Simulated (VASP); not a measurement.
# Li in VASP: a series of runs

Runs on Li. Level: PBE. Tasks: electric field gradients.

Everything below comes from runs of VASP 6.6.1. Logs are shortened: lines on timing, memory, paths and dates and some standing lists are left out, and cuts for length are marked.

## 1. The cell of the first run

The structure is tetragonal, space group I4/mmm (No. 139). Conventional cell: a = 3.145 Å, b = 3.145 Å, c = 4.404 Å, α = 90.00°, β = 90.00°, γ = 90.00°. Li (site symmetry 4/mmm) has 12 Li at 3.13 to 3.15 Å within 4.1 Å.

## 2. Electric field gradients, PBE (equal xx and yy strain of +1 %)

File INCAR:

```
  PREC = Accurate
  ENCUT = 650
  EDIFF = 1E-8
  ISMEAR = -1
  SIGMA = 0.08
  LREAL = False
  LASPH = True
  NELM = 120
  ALGO = Normal
  ISIF = 2
  LWAVE = False
  LCHARG = False
  GGA = PE
  LEFG = True
  NBANDS = 8
  GGA_COMPAT = False
```

File KPOINTS:

```
regular mesh
0
Gamma
  13 13 13
```

File POSCAR:

```
Li
1.0
    0.0000000000      2.2240200000      2.2020000000
    2.2240200000      0.0000000000      2.2020000000
    2.2240200000      2.2240200000      0.0000000000
Li
1
Direct
    0.0000000000      0.0000000000      0.0000000000
```

Potentials or basis: VASP PAW PBE potentials, release 64 (Li_sv).

Run with:

```bash
cat potpaw_PBE.64/Li_sv/POTCAR > POTCAR
mpirun -np 1 vasp_std > vasp.out
```

OUTCAR:

```text
PREC = Accurate
   ENCUT = 650
   EDIFF = 1E-8
   ISMEAR = -1
   LREAL = False
   LASPH = True
   NELM = 120
   ISIF = 2
   GGA = PE

 ion  position               nearest neighbor table
   1  0.000  0.000  0.000-

  LATTYP: Found a body centered tetragonal cell.
 ALAT       =     3.1452392470
 C/A-ratio  =     1.4002114479

  Lattice vectors:

 A1 = (   0.0000000000,  -2.2240200000,  -2.2020000000)
 A2 = (   0.0000000000,   2.2240200000,  -2.2020000000)
 A3 = (   2.2240200000,   0.0000000000,   2.2020000000)

Analysis of symmetry for initial positions (statically):
=====================================================================
 Subroutine PRICEL returns:
 Original cell was already a primitive cell.

 Routine SETGRP: Setting up the symmetry group for a
 body centered tetragonal supercell.

 Subroutine GETGRP returns: Found 16 space group operations
 (whereof 16 operations were pure point group operations)
 out of a pool of 16 trial point group operations.

The static configuration has the point symmetry D_4h.

Analysis of symmetry for dynamics (positions and initial velocities):
=====================================================================
 Subroutine PRICEL returns:
 Original cell was already a primitive cell.

 Routine SETGRP: Setting up the symmetry group for a
 body centered tetragonal supercell.

 Subroutine GETGRP returns: Found 16 space group operations
 (whereof 16 operations were pure point group operations)
 out of a pool of 16 trial point group operations.

The dynamic configuration has the point symmetry D_4h.

 Subroutine INISYM returns: Found 16 space group operations
 (whereof 16 operations are pure point group operations),
 and found     1 'primitive' translations

----------------------------------------------------------------------------------------

                                     Primitive cell

  volume of cell :      21.7834

  direct lattice vectors                    reciprocal lattice vectors
     0.000000000  2.224020000  2.202000000    -0.224818122  0.224818122  0.227066303
     2.224020000  0.000000000  2.202000000     0.224818122 -0.224818122  0.227066303
     2.224020000  2.224020000  0.000000000     0.224818122  0.224818122 -0.227066303

  length of vectors
     3.129707488  3.129707488  3.145239247     0.390698710  0.390698710  0.390698710

  position of ions in fractional coordinates (direct lattice)
     0.000000000  0.000000000  0.000000000

  ion indices of the primitive-cell ions
   primitive index   ion index
                 1           1

----------------------------------------------------------------------------------------

 KPOINTS: regular mesh

Automatic generation of k-mesh.
 Grid dimensions read from file:
 generate k-points for:   13   13   13

 Generating k-lattice:

  Cartesian coordinates                     Fractional coordinates (reciprocal lattice)
    -0.017293702  0.017293702  0.017466639     0.076923077  0.000000000  0.000000000
     0.017293702 -0.017293702  0.017466639     0.000000000  0.076923077  0.000000000
     0.017293702  0.017293702 -0.017466639    -0.000000000 -0.000000000  0.076923077

  Length of vectors
     0.030053747  0.030053747  0.030053747

  Shift w.r.t. Gamma in fractional coordinates (k-lattice)
     0.000000000  0.000000000  0.000000000

 Subroutine IBZKPT returns following result:
 ===========================================

 Found    196 irreducible k-points:

 Following reciprocal coordinates:
            Coordinates               Weight
  0.000000  0.000000  0.000000      1.000000
  0.076923 -0.000000  0.000000      8.000000
  0.153846  0.000000  0.000000      8.000000
  0.230769 -0.000000  0.000000      8.000000
  0.307692  0.000000  0.000000      8.000000
  0.384615  0.000000  0.000000      8.000000
[... 16 lines left out ...]
  0.384615  0.153846  0.000000      8.000000
  0.461538  0.153846  0.000000      8.000000
 [... further k-points ...]
   k-points           NKPTS =    196   k-points in BZ     NKDIM =    196   number of bands    NBANDS=      8
   number of dos      NEDOS =    301   number of ions     NIONS =      1
   total plane-waves  NPLWV =  21952
   dimension x,y,z NGX =    28 NGY =   28 NGZ =   28
   dimension x,y,z NGXF=    56 NGYF=   56 NGZF=   56
   ions per type =               1
   NGX,Y,Z   is equivalent  to a cutoff of  14.87, 14.87, 14.80 a.u.
   NGXF,Y,Z  is equivalent  to a cutoff of  29.75, 29.75, 29.60 a.u.
 SYSTEM =  unknown system
   PREC   = accura    normal or accurate (medium, high low for compatibility)
   ISTART =      0    job   : 0-new  1-cont  2-samecut
   ICHARG =      2    charge: 1-file 2-atom 10-const
   ISPIN  =      1    spin polarized calculation?
   LNONCOLLINEAR =      F non collinear calculations
   LSORBIT =      F    spin-orbit coupling
   LASPH  =      T    aspherical Exc in radial PAW
   ENCUT  =  650.0 eV  47.77 Ry    6.91 a.u.   6.51  6.51  6.54*2*pi/ulx,y,z
   NELM   =    120;   NELMIN=  2; NELMDL= -5     # of ELM steps
   EDIFF  = 0.1E-07   stopping-criterion for ELM
   LREAL  =      F    real-space projection
   EDIFFG = 0.1E-06   stopping-criterion for IOM
   NSW    =      0    number of steps for IOM
   IBRION =     -1    ionic relax: 0-MD 1-quasi-New 2-CG
   NFREE  =      0    steps in history (QN), initial steepest desc. (CG)
   ISIF   =      2    stress and relaxation
   ISYM   =      2    0-nonsym 1-usesym 2-fastsym
   POTIM  = 0.5000    time-step for ionic-motion
   TEBEG  =    0.0;   TEEND  =   0.0 temperature during run
   PSTRESS=    0.0 pullay stress
   NELECT =       3.0000    total number of electrons
   NUPDOWN=      -1.0000    fix difference up-down
   EMIN   =  10.00;   EMAX   =-10.00  energy-range for DOS
   EFERMI =   0.00;   METHOD = LEGACY
   ISMEAR =    -1;   SIGMA  =   0.08  broadening in eV -4-tet -1-fermi 0-gaus
   EFERMI_NEDOS =   21; number of points for ismear=-14 and -15
   IALGO  =     38    algorithm
   IMIX   =      4    mixing-type and parameters
     AMIX     =   0.40;   BMIX     =  1.00
     AMIX_MAG =   1.60;   BMIX_MAG =  1.00
  volume/ion in A,a.u.               =      21.78       147.00
  Fermi-wavevector in a.u.,A,eV,Ry     =   0.845422  1.597616  9.724612  0.714739
  Thomas-Fermi vector in A             =   1.960608
   LORBIT       =      0    0 simple, 1 ext, 2 COOP (PROOUT), +10 PAW based schemes
   GGA     = PE    functional components
   LHFCALC =     F    Hartree Fock is set to
   AEXX    =    0.0000 exact exchange contribution
   IVDW    =     0    specifies the selected vdW correction
   LEPSILON=     F    determine dielectric tensor
   LRPA    =     F    only Hartree local field effects (RPA)
 non-spin polarized calculation
  energy-cutoff  :      650.00
  volume of cell :       21.78
 maximum number of plane-waves:       869
 NGX is ok and might be reduce to    28
   NGX = 13   NGY = 13   NGZ = 13

 number of electron       3.0000000 magnetization

 Free energy of the ion-electron system (eV)
  ---------------------------------------------------
  ext. energy  EPLUGINS =         0.00000000
  ---------------------------------------------------
  free energy    TOTEN  =        -1.90493388 eV

  energy without entropy =       -1.89241202  energy(sigma->0) =       -1.89867295

 E-fermi :   0.4480     XC(G=0):  -6.8714

 val. band max:        0.4350069899   @ k =  -0.4615   0.3077   0.2308
 cond. band min:       0.4516364035   @ k =   0.3846   0.3846   0.0000
 fundamental gap:      0.0166294136
 Fermi energy:         0.4480481064

 k-point     1 :       0.0000    0.0000    0.0000
  band No.  band energies     occupation
      1     -46.2198      2.00000
      2      -3.0410      2.00000
      3      14.0574      0.00000
      4      14.0689      0.00000
      5      14.0689      0.00000
      6      17.8333      0.00000
      7      17.8333      0.00000
      8      17.8662      0.00000

 k-point     2 :       0.0769   -0.0000    0.0000
  band No.  band energies     occupation
      1     -46.2189      2.00000
      2      -2.9369      2.00000
      3      13.0012      0.00000
      4      13.8399      0.00000
      5      13.8501      0.00000
      6      17.1127      0.00000
      7      18.2292      0.00000
      8      18.2441      0.00000
[... 221 lines left out ...]
 k-point    23 :       0.3846    0.1538    0.0000
  band No.  band energies     occupation
      1     -46.2077      2.00000
      2      -0.7230      2.00000
      3       6.0311      0.00000
      4      10.6086      0.00000
      5      11.8239      0.00000
      6      13.9334      0.00000
      7      17.7622      0.00000
      8      19.9858      0.00000

 k-point    24 :       0.4615    0.1538    0.0000
  band No.  band energies     occupation
      1     -46.2057      2.00000
      2       0.1956      1.91825
      3       4.3320      0.00000
      4      10.6934      0.00000
      5      10.9685      0.00000
      6      13.9665      0.00000
      7      19.0980      0.00000
      8      19.3148      0.00000

 [... further k-points ...]

------------------------ aborting loop because EDIFF is reached ----------------------------------------

  FORCE on cell =-STRESS in cart. coord.  units (eV):
  Direction    XX          YY          ZZ          XY          YZ          ZX
  --------------------------------------------------------------------------------------
  -------------------------------------------------------------------------------------
  Total       -0.1442218     -0.1442218     -0.1434764      0.0000000      0.0000000     -0.0000000
  in kB      -10.6075948    -10.6075948    -10.5527639      0.0000000      0.0000000     -0.0000000
  external PRESSURE =     -10.5893178 kB  Pullay stress =       0.0000000 kB

 VOLUME and BASIS-vectors are now :
 -----------------------------------------------------------------------------
  energy-cutoff  :      650.00
  volume of cell :       21.78
      direct lattice vectors                 reciprocal lattice vectors
     0.000000000  2.224020000  2.202000000    -0.224818122  0.224818122  0.227066303
     2.224020000  0.000000000  2.202000000     0.224818122 -0.224818122  0.227066303
     2.224020000  2.224020000  0.000000000     0.224818122  0.224818122 -0.227066303

 POSITION                                       TOTAL-FORCE (eV/Angst)
 -----------------------------------------------------------------------------------
      0.00000      0.00000      0.00000        -0.000000     -0.000000      0.000000
 -----------------------------------------------------------------------------------
    total drift:                               -0.000000     -0.000000     -0.000000

  FREE ENERGIE OF THE ION-ELECTRON SYSTEM (eV)
  ---------------------------------------------------
  free  energy   TOTEN  =        -1.9049338840 eV

  energy  without entropy=       -1.8924120224  energy(sigma->0) =       -1.89867295

 Electric field gradients (V/A^2)
---------------------------------------------------------------------
 ion       V_xx      V_yy      V_zz      V_xy      V_xz      V_yz
---------------------------------------------------------------------
   1      -0.002    -0.002     0.005     0.002     0.002     0.002
---------------------------------------------------------------------

 Electric field gradients after diagonalization (V/A^2)
 (convention: |V_zz| > |V_xx| > |V_yy|)
----------------------------------------------------------------------
 ion       V_xx      V_yy      V_zz     asymmetry (V_yy - V_xx)/ V_zz
----------------------------------------------------------------------
   1      -0.004    -0.002     0.007       0.349
----------------------------------------------------------------------

           NMR quadrupolar parameters

 Cq : quadrupolar parameter    Cq=e*Q*V_zz/h
 eta: asymmetry parameters     (V_yy - V_xx)/ V_zz
 Q  : nuclear electric quadrupole moment in mb (millibarn)
----------------------------------------------------------------------
 ion       Cq(MHz)       eta       Q (mb)
----------------------------------------------------------------------
   1       0.000       0.349       1.000
----------------------------------------------------------------------
```

Run time: 30 s. Hardware: 1 thread of Intel Xeon Platinum 8375C at 2.90GHz (Ice Lake), shared host; peak memory 0.17 GiB.

What came out:

| Quantity | Value |
| --- | --- |
| Free energy | -1.9049 eV |
| Pressure | -1.1 GPa |
| Band gap on the k mesh | zero (an odd number of electrons rules out a gap without spin polarisation) |
| Largest electric field gradient by atom | under 0.05 V/Å² on every atom |

Caveat: the cell differs from its parent crystal (equal xx and yy strain of +1 %).

## 3. Electric field gradients, PBE (equal xx and yy strain of +3 %)

File INCAR:

```
SYSTEM = Li
PREC     = Accurate       ! precision mode
ENCUT    = 650            ! plane-wave cutoff, eV
EDIFF    = 1E-8           ! SCF threshold, eV
ISMEAR   = -1             ! smearing method
SIGMA    = 0.08           ! smearing width, eV
LREAL    = .FALSE.        ! projectors in reciprocal space
LASPH    = .TRUE.         ! aspherical terms in the spheres
NELM     = 120            ! most SCF steps
ALGO     = Normal         ! electronic algorithm
ISIF     = 2              ! what is computed and relaxed
LWAVE    = .FALSE.        ! write WAVECAR
LCHARG   = .FALSE.        ! write CHGCAR
GGA      = PE             ! functional
LEFG     = .TRUE.       
NBANDS   = 8              ! bands
GGA_COMPAT= .FALSE.
```

File KPOINTS:

```
Automatic mesh
0
G
  13 13 13
  0 0 0
```

File POSCAR:

```
Li
1.0
    0.0000000000      2.2680600000      2.2020000000
    2.2680600000      0.0000000000      2.2020000000
    2.2680600000      2.2680600000      0.0000000000
Li
1
Direct
    0.0000000000      0.0000000000      0.0000000000
```

Potentials or basis: VASP PAW PBE potentials, release 64 (Li_sv).

Run with:

```bash
cat potpaw_PBE.64/Li_sv/POTCAR > POTCAR
mpirun -np 1 vasp_std > vasp.out
```

OUTCAR:

```text
SYSTEM = Li
   PREC = Accurate
   ENCUT = 650
   EDIFF = 1E-8
   ISMEAR = -1
   LREAL = .FALSE.
   LASPH = .TRUE.
   NELM = 120
   ISIF = 2
   GGA = PE

 ion  position               nearest neighbor table
   1  0.000  0.000  0.000-

  LATTYP: Found a body centered tetragonal cell.
 ALAT       =     3.2075212123
 C/A-ratio  =     1.3730228761

  Lattice vectors:

 A1 = (   0.0000000000,  -2.2680600000,  -2.2020000000)
 A2 = (   0.0000000000,   2.2680600000,  -2.2020000000)
 A3 = (   2.2680600000,   0.0000000000,   2.2020000000)

Analysis of symmetry for initial positions (statically):
=====================================================================
 Subroutine PRICEL returns:
 Original cell was already a primitive cell.

 Routine SETGRP: Setting up the symmetry group for a
 body centered tetragonal supercell.

[... 445 lines left out ...]

 VOLUME and BASIS-vectors are now :
 -----------------------------------------------------------------------------
  energy-cutoff  :      650.00
  volume of cell :       22.65
      direct lattice vectors                 reciprocal lattice vectors
     0.000000000  2.268060000  2.202000000    -0.220452722  0.220452722  0.227066303
     2.268060000  0.000000000  2.202000000     0.220452722 -0.220452722  0.227066303
     2.268060000  2.268060000  0.000000000     0.220452722  0.220452722 -0.227066303

 POSITION                                       TOTAL-FORCE (eV/Angst)
 -----------------------------------------------------------------------------------
      0.00000      0.00000      0.00000         0.000000      0.000000     -0.000000
 -----------------------------------------------------------------------------------
    total drift:                               -0.000000     -0.000000     -0.000000

  FREE ENERGIE OF THE ION-ELECTRON SYSTEM (eV)
  ---------------------------------------------------
  free  energy   TOTEN  =        -1.8990616819 eV

  energy  without entropy=       -1.8865562322  energy(sigma->0) =       -1.89280896

 Electric field gradients (V/A^2)
---------------------------------------------------------------------
 ion       V_xx      V_yy      V_zz      V_xy      V_xz      V_yz
---------------------------------------------------------------------
   1      -0.009    -0.009     0.017     0.001     0.003     0.003
---------------------------------------------------------------------

 Electric field gradients after diagonalization (V/A^2)
 (convention: |V_zz| > |V_xx| > |V_yy|)
----------------------------------------------------------------------
 ion       V_xx      V_yy      V_zz     asymmetry (V_yy - V_xx)/ V_zz
----------------------------------------------------------------------
   1      -0.010    -0.008     0.018       0.112
----------------------------------------------------------------------

           NMR quadrupolar parameters

 Cq : quadrupolar parameter    Cq=e*Q*V_zz/h
 eta: asymmetry parameters     (V_yy - V_xx)/ V_zz
 Q  : nuclear electric quadrupole moment in mb (millibarn)
----------------------------------------------------------------------
 ion       Cq(MHz)       eta       Q (mb)
----------------------------------------------------------------------
   1       0.000       0.112       1.000
----------------------------------------------------------------------
```

It took 32 s on 1 thread of Intel Xeon Platinum 8375C at 2.90GHz (Ice Lake), shared host; peak memory 0.17 GiB.

What came out:

```
Free energy                             : -1.8991 eV
Pressure                                : -1.4 GPa
Band gap on the k mesh                  : zero (an odd number of electrons rules out a gap without spin polarisation)
Largest electric field gradient by atom : under 0.05 V/Å² on every atom
```

Caveat: the cell differs from its parent crystal (equal xx and yy strain of +3 %).

(Part 1 of 2 ends here.)
